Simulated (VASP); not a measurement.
# VN2 (I4/mcm) in VASP: further runs

The runs below take VN2 through single point, with PBEsol.

All numbers are computed with VASP 6.6.1; they aren't measurements. Logs are shortened: lines on timing, memory, paths and dates and some standing lists are left out, and cuts for length are marked.

## Step 1: The cell of the first run

Symmetry: I4/mcm, No. 140, tetragonal system. The conventional cell has a = 4.367 Å, b = 4.367 Å, c = 5.156 Å, α = 90.00°, β = 90.00°, γ = 90.00°. V (site symmetry 422) has 8 N at 2.18 Å and 2 V at 2.58 Å within 2.9 Å. Within 1.9 Å of N (site symmetry m2m) lie 1 N at 1.41 Å.

## Step 2: Single point, PBEsol (strain +0.025 along x and y, +0.050 along z)

INCAR reads:

```
  PREC = Accurate
  ENCUT = 520
  EDIFF = 1E-7
  ISMEAR = 0
  SIGMA = 0.15
  LREAL = F
  LASPH = T
  NELM = 80
  ALGO = Normal
  ISIF = 2
  LWAVE = F
  LCHARG = F
  GGA = PS
  NBANDS = 32
```

KPOINTS reads:

```
Automatic mesh
0
Gamma
  16 16 16
```

POSCAR reads:

```
VN2
1.0
   -2.1835806704      2.1835806704      2.5780455346
    2.1835806704     -2.1835806704      2.5780455346
    2.1835806704      2.1835806704     -2.5780455346
V N
2 4
Direct
    0.2500000000      0.2500000000      0.0000000000
    0.7500000000      0.7500000000      0.0000000000
    0.1142608421      0.6142608421      0.7285216842
    0.6142608421      0.8857391579      0.5000000000
    0.8857391579      0.3857391579      0.2714783159
    0.3857391579      0.1142608421      0.5000000000
```

Potentials or basis: VASP PAW PBE potentials, release 64 (V_sv, N).

The run is started by

```
> cat potpaw_PBE.64/V_sv/POTCAR potpaw_PBE.64/N/POTCAR > POTCAR
> mpirun -np 1 vasp_std > vasp.out
```

OUTCAR:

```text
PREC = Accurate
   ENCUT = 520
   EDIFF = 1E-7
   ISMEAR = 0
   LREAL = F
   LASPH = T
   NELM = 80
   ISIF = 2
   GGA = PS

 ion  position               nearest neighbor table
   1  0.250  0.250  0.000-   5 2.18   3 2.18   6 2.18   6 2.18   4 2.18   4 2.18   3 2.18   5 2.18
                             2 2.58   2 2.58
   2  0.750  0.750  0.000-   5 2.18   3 2.18   4 2.18   4 2.18   6 2.18   6 2.18   3 2.18   5 2.18
                             1 2.58   1 2.58
   3  0.114  0.614  0.729-   5 1.41   1 2.18   2 2.18   2 2.18   1 2.18
   4  0.614  0.886  0.500-   6 1.41   2 2.18   1 2.18   2 2.18   1 2.18
   5  0.886  0.386  0.271-   3 1.41   2 2.18   1 2.18   2 2.18   1 2.18
   6  0.386  0.114  0.500-   4 1.41   1 2.18   2 2.18   1 2.18   2 2.18

  LATTYP: Found a body centered tetragonal cell.
 ALAT       =     4.3671613408
 C/A-ratio  =     1.1806504653

  Lattice vectors:

 A1 = (  -2.1835806704,   2.1835806704,   2.5780455346)
 A2 = (   2.1835806704,  -2.1835806704,   2.5780455346)
 A3 = (   2.1835806704,   2.1835806704,  -2.5780455346)

Analysis of symmetry for initial positions (statically):
=====================================================================
 Subroutine PRICEL returns:
 Original cell was already a primitive cell.

 Routine SETGRP: Setting up the symmetry group for a
 body centered tetragonal supercell.

 Subroutine GETGRP returns: Found 16 space group operations
 (whereof  8 operations were pure point group operations)
 out of a pool of 16 trial point group operations.

The static configuration has the point symmetry C_4h.
 The point group associated with its full space group is D_4h.

Analysis of symmetry for dynamics (positions and initial velocities):
=====================================================================
 Subroutine PRICEL returns:
 Original cell was already a primitive cell.

 Routine SETGRP: Setting up the symmetry group for a
 body centered tetragonal supercell.

 Subroutine GETGRP returns: Found 16 space group operations
 (whereof  8 operations were pure point group operations)
 out of a pool of 16 trial point group operations.

The dynamic configuration has the point symmetry C_4h.
 The point group associated with its full space group is D_4h.

 Subroutine INISYM returns: Found 16 space group operations
 (whereof  8 operations are pure point group operations),
 and found     1 'primitive' translations

----------------------------------------------------------------------------------------

                                     Primitive cell

  volume of cell :      49.1687

  direct lattice vectors                    reciprocal lattice vectors
    -2.183580670  2.183580670  2.578045535     0.000000000  0.228981694  0.193945372
     2.183580670 -2.183580670  2.578045535     0.228981694  0.000000000  0.193945372
     2.183580670  2.183580670 -2.578045535     0.228981694  0.228981694  0.000000000

  length of vectors
     4.022731394  4.022731394  4.022731394     0.300079028  0.300079028  0.323829017

  position of ions in fractional coordinates (direct lattice)
     0.250000000  0.250000000  0.000000000
     0.750000000  0.750000000  0.000000000
     0.114260842  0.614260842  0.728521684
     0.614260842  0.885739158  0.500000000
     0.885739158  0.385739158  0.271478316
     0.385739158  0.114260842  0.500000000

  ion indices of the primitive-cell ions
   primitive index   ion index
                 1           1
                 2           2
                 3           3
                 4           4
                 5           5
                 6           6

----------------------------------------------------------------------------------------

 KPOINTS: Automatic mesh

Automatic generation of k-mesh.
 Grid dimensions read from file:
 generate k-points for:   16   16   16

 Generating k-lattice:

  Cartesian coordinates                     Fractional coordinates (reciprocal lattice)
     0.000000000  0.014311356  0.012121586     0.062500000 -0.000000000  0.000000000
     0.014311356  0.000000000  0.012121586    -0.000000000  0.062500000  0.000000000
     0.014311356  0.014311356  0.000000000     0.000000000  0.000000000  0.062500000

  Length of vectors
     0.018754939  0.018754939  0.020239314

  Shift w.r.t. Gamma in fractional coordinates (k-lattice)
     0.000000000  0.000000000  0.000000000

 Subroutine IBZKPT returns following result:
 ===========================================

 Found    349 irreducible k-points:

 Following reciprocal coordinates:
            Coordinates               Weight
  0.000000  0.000000  0.000000      1.000000
  0.062500 -0.000000  0.000000      8.000000
  0.125000 -0.000000  0.000000      8.000000
  0.187500 -0.000000  0.000000      8.000000
  0.250000 -0.000000  0.000000      8.000000
  0.312500 -0.000000  0.000000      8.000000
[... 16 lines left out ...]
 -0.125000  0.062500 -0.000000     16.000000
 -0.062500  0.062500  0.000000      4.000000
 [... further k-points ...]
   k-points           NKPTS =    349   k-points in BZ     NKDIM =    349   number of bands    NBANDS=     32
   number of dos      NEDOS =    301   number of ions     NIONS =      6
   total plane-waves  NPLWV =  27000
   dimension x,y,z NGX =    30 NGY =   30 NGZ =   30
   dimension x,y,z NGXF=    60 NGYF=   60 NGZF=   60
   ions per type =               2   4
   NGX,Y,Z   is equivalent  to a cutoff of  12.40, 12.40, 12.40 a.u.
   NGXF,Y,Z  is equivalent  to a cutoff of  24.80, 24.80, 24.80 a.u.
 SYSTEM =  unknown system
   PREC   = accura    normal or accurate (medium, high low for compatibility)
   ISTART =      0    job   : 0-new  1-cont  2-samecut
   ICHARG =      2    charge: 1-file 2-atom 10-const
   ISPIN  =      1    spin polarized calculation?
   LNONCOLLINEAR =      F non collinear calculations
   LSORBIT =      F    spin-orbit coupling
   LASPH  =      T    aspherical Exc in radial PAW
   ENCUT  =  520.0 eV  38.22 Ry    6.18 a.u.   7.48  7.48  7.48*2*pi/ulx,y,z
   NELM   =     80;   NELMIN=  2; NELMDL= -5     # of ELM steps
   EDIFF  = 0.1E-06   stopping-criterion for ELM
   LREAL  =      F    real-space projection
   EDIFFG = 0.1E-05   stopping-criterion for IOM
   NSW    =      0    number of steps for IOM
   IBRION =     -1    ionic relax: 0-MD 1-quasi-New 2-CG
   NFREE  =      0    steps in history (QN), initial steepest desc. (CG)
   ISIF   =      2    stress and relaxation
   ISYM   =      2    0-nonsym 1-usesym 2-fastsym
   POTIM  = 0.5000    time-step for ionic-motion
   TEBEG  =    0.0;   TEEND  =   0.0 temperature during run
   PSTRESS=    0.0 pullay stress
   NELECT =      46.0000    total number of electrons
   NUPDOWN=      -1.0000    fix difference up-down
   EMIN   =  10.00;   EMAX   =-10.00  energy-range for DOS
   EFERMI =   0.00;   METHOD = LEGACY
   ISMEAR =     0;   SIGMA  =   0.15  broadening in eV -4-tet -1-fermi 0-gaus
   EFERMI_NEDOS =   21; number of points for ismear=-14 and -15
   IALGO  =     38    algorithm
   IMIX   =      4    mixing-type and parameters
     AMIX     =   0.40;   BMIX     =  1.00
     AMIX_MAG =   1.60;   BMIX_MAG =  1.00
  volume/ion in A,a.u.               =       8.19        55.30
  Fermi-wavevector in a.u.,A,eV,Ry     =   1.601147  3.025728 34.880852  2.563670
  Thomas-Fermi vector in A             =   2.698171
   LORBIT       =      0    0 simple, 1 ext, 2 COOP (PROOUT), +10 PAW based schemes
   GGA     = PS    functional components
   LHFCALC =     F    Hartree Fock is set to
   AEXX    =    0.0000 exact exchange contribution
   IVDW    =     0    specifies the selected vdW correction
   LEPSILON=     F    determine dielectric tensor
   LRPA    =     F    only Hartree local field effects (RPA)
 non-spin polarized calculation
 Gauss-broadening in eV      SIGMA  =   0.15
  energy-cutoff  :      520.00
  volume of cell :       49.17
 maximum number of plane-waves:      1365
 NGX is ok and might be reduce to    30

 number of electron      45.9999994 magnetization

 Free energy of the ion-electron system (eV)
  ---------------------------------------------------
  ext. energy  EPLUGINS =         0.00000000
  ---------------------------------------------------
  free energy    TOTEN  =       -56.57444522 eV

  energy without entropy =      -56.53880458  energy(sigma->0) =      -56.55662490

 E-fermi :  10.3570     XC(G=0): -13.5083

 val. band max:       10.3554938474   @ k =  -0.3125   0.3750   0.0625
 cond. band min:      10.3609867981   @ k =  -0.2500  -0.3125   0.1250
 fundamental gap:      0.0054929507
 Fermi energy:        10.3570481202

 k-point     1 :       0.0000    0.0000    0.0000
  band No.  band energies     occupation
      1     -54.9681      2.00000
      2     -54.8524      2.00000
      3     -29.0730      2.00000
      4     -28.9279      2.00000
      5     -28.9279      2.00000
      6     -28.9042      2.00000
[... 24 lines left out ...]
     31      12.4330      0.00000
     32      14.5114      0.00000

 k-point     2 :       0.0625   -0.0000    0.0000
  band No.  band energies     occupation
      1     -54.9670      2.00000
      2     -54.8535      2.00000
      3     -29.0674      2.00000
      4     -28.9280      2.00000
      5     -28.9278      2.00000
      6     -28.9049      2.00000
[... 24 lines left out ...]
     31      12.4782      0.00000
     32      14.4539      0.00000
[... 733 lines left out ...]
     31      12.6373      0.00000
     32      14.2956      0.00000

 k-point    24 :      -0.0625    0.0625    0.0000
  band No.  band energies     occupation
      1     -54.9676      2.00000
      2     -54.8528      2.00000
      3     -29.0740      2.00000
      4     -28.9285      2.00000
      5     -28.9233      2.00000
      6     -28.9102      2.00000
[... 24 lines left out ...]
     31      12.5135      0.00000
     32      14.4290      0.00000

 [... further k-points ...]

------------------------ aborting loop because EDIFF is reached ----------------------------------------

  FORCE on cell =-STRESS in cart. coord.  units (eV):
  Direction    XX          YY          ZZ          XY          YZ          ZX
  --------------------------------------------------------------------------------------
  -------------------------------------------------------------------------------------
  Total       -7.8343701     -7.8343701     -9.3206749      0.0000000      0.0000000      0.0000000
  in kB     -255.2851824   -255.2851824   -303.7168475      0.0000000      0.0000000      0.0000000
  external PRESSURE =    -271.4290707 kB  Pullay stress =       0.0000000 kB

 VOLUME and BASIS-vectors are now :
 -----------------------------------------------------------------------------
  energy-cutoff  :      520.00
  volume of cell :       49.17
      direct lattice vectors                 reciprocal lattice vectors
    -2.183580670  2.183580670  2.578045535     0.000000000  0.228981694  0.193945372
     2.183580670 -2.183580670  2.578045535     0.228981694  0.000000000  0.193945372
     2.183580670  2.183580670 -2.578045535     0.228981694  0.228981694  0.000000000

 POSITION                                       TOTAL-FORCE (eV/Angst)
 -----------------------------------------------------------------------------------
      0.00000      0.00000      1.28902         0.000000     -0.000000      0.000000
      0.00000      0.00000      3.86707         0.000000     -0.000000      0.000000
      2.68258      0.49900      0.00000        -0.400910     -0.400910      0.000000
      1.68459      0.49900      2.57805         0.400910     -0.400910      0.000000
     -0.49900      1.68459      2.57805         0.400910      0.400910     -0.000000
      0.49900      1.68459      0.00000        -0.400910      0.400910      0.000000
 -----------------------------------------------------------------------------------
    total drift:                               -0.000000     -0.000000      0.000000

  FREE ENERGIE OF THE ION-ELECTRON SYSTEM (eV)
  ---------------------------------------------------
  free  energy   TOTEN  =       -56.5744452236 eV

  energy  without entropy=      -56.5388045752  energy(sigma->0) =      -56.55662490
```

Wall time 17 min (1 thread of AMD EPYC 7R13, shared host); peak memory 0.51 GiB.

What came out:

```yaml
Free_energy: -56.5744 eV
Pressure: -27.1 GPa
Largest_force: 0.567 eV/Å
Band_gap_on_the_k_mesh: zero (bands 23 and 24 overlap by 0.33 eV)
```

Forces in eV/Å, atoms in the order of the input:
```
V    0.000  0.000  0.000
V    0.000  0.000  0.000
N   -0.401 -0.401  0.000
N    0.401 -0.401  0.000
N    0.401  0.401  0.000
N   -0.401  0.401  0.000
```

Levels at points of the mesh, in eV from the Fermi level:
```csv
k point,band 21,band 22,band 23,band 24,band 25,band 26
"(0.00, 0.00, 0.00)",-2.41,-2.41,-2.27,0.73,0.79,0.79
"(0.50, 0.00, 0.00)",-2.92,-2.92,0.18,0.18,0.66,0.66
"(0.50, 0.50, 0.00)",-2.51,-2.32,-1.18,0.04,0.66,1.05
"(0.50, 0.50, 0.50)",-2.05,-0.25,-0.16,-0.10,0.05,0.07
```

Caveat: the cell differs from its parent crystal (strain +0.025 along x and y, +0.050 along z); the cell stands under tension; the PAW data sets were made with another functional, which shifts forces and pressure a little; the run has no spin polarisation.

(Part 1 of 2 ends here.)
